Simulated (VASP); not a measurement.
A run of VASP 6.6.1 is set up as follows.

INCAR

```
ALGO = Normal
EDIFF = 1E-6
ENCUT = 520
GGA = PS
GGA_COMPAT = False
ISIF = 2
ISMEAR = -1
LASPH = True
LCHARG = True
LELF = True
LREAL = Auto
LVHAR = True
LWAVE = False
NBANDS = 405
NELECT = 704.0
NELM = 120
PREC = Accurate
SIGMA = 0.05
```

The input KPOINTS:

```
k-points
0
Gamma
  1 1 1
```

The input POSCAR:

```
Hf32SiO63
1.0
   10.1920330000      0.0000000000     -0.0281220000
    0.0000000000     10.3530530000      0.0000000000
   -1.7306510000      0.0000000000     10.3982750000
Hf O Si
32 63 1
Direct
    0.1380450000      0.0192360000      0.1057610000
    0.1361040000      0.0243120000      0.6048420000
    0.1375300000      0.5194650000      0.1008570000
    0.1407060000      0.5299650000      0.6008800000
    0.6393300000      0.0188530000      0.1043000000
    0.6415550000      0.0237490000      0.6046360000
    0.6374750000      0.5198030000      0.1041020000
    0.6322140000      0.5225590000      0.6003960000
    0.3634770000      0.2668110000      0.1416830000
    0.3605670000      0.2732570000      0.6415560000
    0.3611760000      0.7690320000      0.1460140000
    0.3637860000      0.7993680000      0.6676810000
    0.8607420000      0.2708300000      0.1451400000
    0.8603710000      0.2756200000      0.6438520000
    0.8608140000      0.7705000000      0.1468360000
    0.8593100000      0.7704050000      0.6476980000
    0.3597350000      0.4633160000      0.3787960000
    0.3591230000      0.4807130000      0.8927700000
    0.3607760000      0.9714960000      0.3989080000
    0.3591070000      0.9829700000      0.9026010000
    0.8616840000      0.4774590000      0.3960950000
    0.8588590000      0.4781780000      0.8947480000
    0.8600570000      0.9770140000      0.3978200000
    0.8611040000      0.9800570000      0.8963060000
    0.1377970000      0.2249410000      0.3536000000
    0.1370780000      0.2305380000      0.8507140000
    0.1367290000      0.7295430000      0.3506470000
    0.1354400000      0.7281350000      0.8574210000
    0.6415100000      0.2248400000      0.3537670000
    0.6365740000      0.2285770000      0.8525870000
    0.6385780000      0.7257570000      0.3528320000
    0.6405690000      0.7265300000      0.8568800000
    0.0329390000      0.1647490000      0.1702420000
    0.0337530000      0.1729490000      0.6704350000
    0.0320930000      0.6654730000      0.1677120000
    0.0317780000      0.6701970000      0.6736220000
    0.5396980000      0.1691890000      0.1650420000
    0.5359230000      0.1670670000      0.6721570000
    0.5371390000      0.6710890000      0.1646590000
    0.5451080000      0.6754160000      0.6764080000
    0.4616310000      0.4197270000      0.0807130000
    0.4751120000      0.4013610000      0.5680010000
    0.4611020000      0.9249860000      0.0858200000
    0.4658690000      0.9283400000      0.5838110000
    0.9628620000      0.4152270000      0.0773740000
    0.9640350000      0.4174700000      0.5757860000
    0.9646240000      0.9181090000      0.0807410000
    0.9608960000      0.9212680000      0.5831800000
    0.4654270000      0.3154520000      0.3240040000
    0.4648390000      0.3335390000      0.8270090000
    0.4680770000      0.8298960000      0.3270280000
    0.4680320000      0.8298180000      0.8521260000
    0.9645360000      0.3320430000      0.3260890000
    0.9639180000      0.3339270000      0.8278670000
    0.9604390000      0.8332430000      0.3299340000
    0.9603880000      0.8310450000      0.8327330000
    0.0296340000      0.0862090000      0.4228760000
    0.0362090000      0.0821990000      0.9205620000
    0.0272570000      0.5856410000      0.4185880000
    0.0331110000      0.5803230000      0.9214210000
    0.5378260000      0.0773460000      0.4187690000
    0.5348780000      0.0815240000      0.9203970000
    0.5431080000      0.5683390000      0.4069170000
    0.5370360000      0.5772370000      0.9192570000
    0.2202300000      0.3696600000      0.2311690000
    0.2254890000      0.3812430000      0.7362920000
    0.2241260000      0.8759020000      0.2411850000
    0.2146330000      0.8876820000      0.7518430000
    0.7227690000      0.3769410000      0.2383390000
    0.7220970000      0.3811840000      0.7384070000
    0.7217510000      0.8777080000      0.2398960000
    0.7223420000      0.8820590000      0.7424490000
    0.2744120000      0.1284200000      0.0096100000
    0.2767130000      0.1307170000      0.5092690000
    0.2753260000      0.6288700000      0.0084090000
    0.7757690000      0.1288890000      0.0093060000
    0.7773240000      0.1294040000      0.5106400000
    0.7759040000      0.6279960000      0.0105500000
    0.7745470000      0.6285610000      0.5111790000
    0.2757570000      0.1151880000      0.2598040000
    0.2770060000      0.1237870000      0.7603370000
    0.2748920000      0.6126840000      0.2454030000
    0.2704190000      0.6245110000      0.7697180000
    0.7771870000      0.1178470000      0.2595390000
    0.7776890000      0.1231610000      0.7606260000
    0.7758980000      0.6196900000      0.2580870000
    0.7808060000      0.6206660000      0.7623200000
    0.2215710000      0.3663950000      0.4836980000
    0.2236320000      0.3702700000      0.9855800000
    0.2119070000      0.8893630000      0.4923250000
    0.2226440000      0.8698840000      0.9951250000
    0.7236370000      0.3681560000      0.4883210000
    0.7217840000      0.3702750000      0.9891190000
    0.7223630000      0.8692380000      0.4907910000
    0.7257990000      0.8711490000      0.9919070000
    0.3221400000      0.6427410000      0.5093190000
```

Potentials or basis: VASP PAW PBE potentials, release 64 (Hf_pv, O, Si).

Command:

```console
$ cat potpaw_PBE.64/Hf_pv/POTCAR potpaw_PBE.64/O/POTCAR potpaw_PBE.64/Si/POTCAR > POTCAR
$ mpirun -np 1 vasp_gam > vasp.out
```

Estimate the largest force.

0.221 eV/Å.

Forces on the atoms (eV/Å):
```
Hf  -0.063  0.020 -0.042
Hf  -0.055  0.026 -0.095
Hf  -0.065  0.033 -0.041
Hf  -0.138 -0.052  0.015
Hf  -0.043  0.031 -0.061
Hf  -0.032  0.013 -0.066
Hf  -0.030  0.036 -0.073
Hf   0.038 -0.028 -0.090
Hf   0.038  0.009  0.071
Hf   0.044  0.017  0.058
Hf   0.010  0.032  0.068
Hf   0.107  0.065  0.182
Hf   0.053  0.010  0.076
Hf   0.065  0.048  0.038
Hf   0.027  0.012  0.081
Hf   0.042  0.027  0.057
Hf   0.058 -0.147  0.008
Hf   0.028 -0.032  0.062
Hf   0.058  0.026  0.027
Hf   0.041 -0.042  0.102
Hf   0.077 -0.066  0.119
Hf   0.065 -0.019  0.066
Hf   0.040 -0.045  0.032
Hf   0.048 -0.023  0.080
Hf  -0.071 -0.027 -0.068
Hf  -0.067 -0.010 -0.061
Hf  -0.130  0.054 -0.124
Hf  -0.050 -0.038 -0.041
Hf  -0.042 -0.042 -0.088
Hf  -0.037 -0.023 -0.075
Hf   0.002 -0.023 -0.106
Hf  -0.039 -0.013 -0.041
O    0.014  0.009  0.054
O    0.011  0.009  0.068
O    0.047 -0.037  0.004
O    0.013 -0.002  0.053
O    0.015 -0.002  0.051
O    0.020 -0.001  0.069
O    0.012 -0.018  0.060
O    0.006  0.001  0.066
O   -0.002 -0.010 -0.049
O   -0.027  0.048  0.000
O   -0.002 -0.026 -0.076
O   -0.013 -0.014 -0.051
O   -0.017 -0.001 -0.053
O   -0.054  0.020 -0.073
O    0.008  0.005 -0.067
O    0.006 -0.001 -0.046
O   -0.001  0.012 -0.079
O   -0.008 -0.005 -0.048
O   -0.014 -0.024 -0.026
O   -0.019  0.038 -0.083
O   -0.014 -0.017 -0.059
O   -0.010 -0.013 -0.055
O   -0.035  0.039 -0.046
O    0.000  0.004 -0.049
O    0.032 -0.005  0.051
O    0.006  0.002  0.050
O    0.000  0.029  0.027
O   -0.006  0.019  0.053
O    0.012 -0.003  0.074
O    0.005  0.013  0.062
O    0.028  0.068  0.080
O    0.008 -0.004  0.064
O    0.052  0.015  0.036
O    0.051 -0.003  0.001
O    0.027 -0.016  0.000
O    0.057  0.018 -0.029
O    0.037  0.015 -0.005
O    0.027 -0.003  0.008
O    0.023  0.011 -0.003
O    0.021  0.005 -0.009
O   -0.010 -0.019 -0.004
O   -0.060 -0.002  0.031
O    0.013  0.021 -0.008
O   -0.029 -0.013  0.012
O   -0.062  0.008  0.023
O   -0.028 -0.024 -0.007
O   -0.067  0.013  0.012
O   -0.031 -0.019 -0.010
O   -0.033 -0.005  0.003
O   -0.074 -0.019 -0.065
O   -0.088  0.021 -0.020
O   -0.036  0.005  0.011
O   -0.047 -0.001 -0.018
O   -0.037  0.011 -0.007
O   -0.032  0.010  0.007
O    0.065 -0.038 -0.046
O    0.047  0.002 -0.024
O    0.008  0.016  0.024
O    0.055  0.015  0.011
O    0.028 -0.010  0.011
O    0.025  0.004 -0.014
O    0.029  0.014  0.002
O    0.029  0.030 -0.003
Si   0.043 -0.025 -0.011
```

Caveat: the k points lie up to 0.63 Å⁻¹ apart; the cell carries a net charge on a neutralising background, which shifts energy and pressure; the PAW data sets were made with another functional, which shifts forces and pressure a little.

Run time: the PBEsol single point behind this (96 atoms in its input) took 16 min of wall time on one MPI rank of Intel Xeon 6975P-C. The host was shared with other jobs, which can slow a run.
